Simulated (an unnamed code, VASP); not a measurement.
# CO2: VASP beside the unnamed code

```
C O
1.0
     4.42669    0.00000    0.00000
     0.00000    4.42669    0.00000
     0.00000    0.00000    4.80898
C O
2 4
Direct
  0.50000 0.50000 0.50000
  0.00000 0.00000 0.00000
  0.31325 0.68675 0.50000
  0.68675 0.31325 0.50000
  0.18675 0.18675 0.00000
  0.81325 0.81325 0.00000
```

Alike in both runs: functional PBE; dispersion D3(BJ); k mesh 6 × 6 × 6; occupations gaussian, width 0.02 eV; no spin polarisation.

The unnamed code relaxed the structure, and its values are those at the end. VASP's run is a single point on that final structure, the one shown.

|  | VASP | unnamed code |
| --- | --- | --- |
| version | VASP 6.6.1 | unnamed code |
| potentials or method | VASP PAW PBE potentials, release 64 (C, O) | scalar-relativistic, plane waves, PAW |
| plane-wave cutoff (eV) | 520 | 420 |
| valence electrons in the cell | 32 | 32 |

```tsv
	VASP	unnamed code	unnamed code less VASP
gap on the k mesh at the Fermi level (eV)	6.53	6.55	+0.018
least direct gap on the mesh (eV)	6.87	6.89	+0.018
pressure (GPa)	1.4	0.0	-1.40
rms of the force components (eV/Å)	0.298	0.000	-0.2978
```

Noted on VASP's run: the standard files for N, O and F lose accuracy on very short bonds.
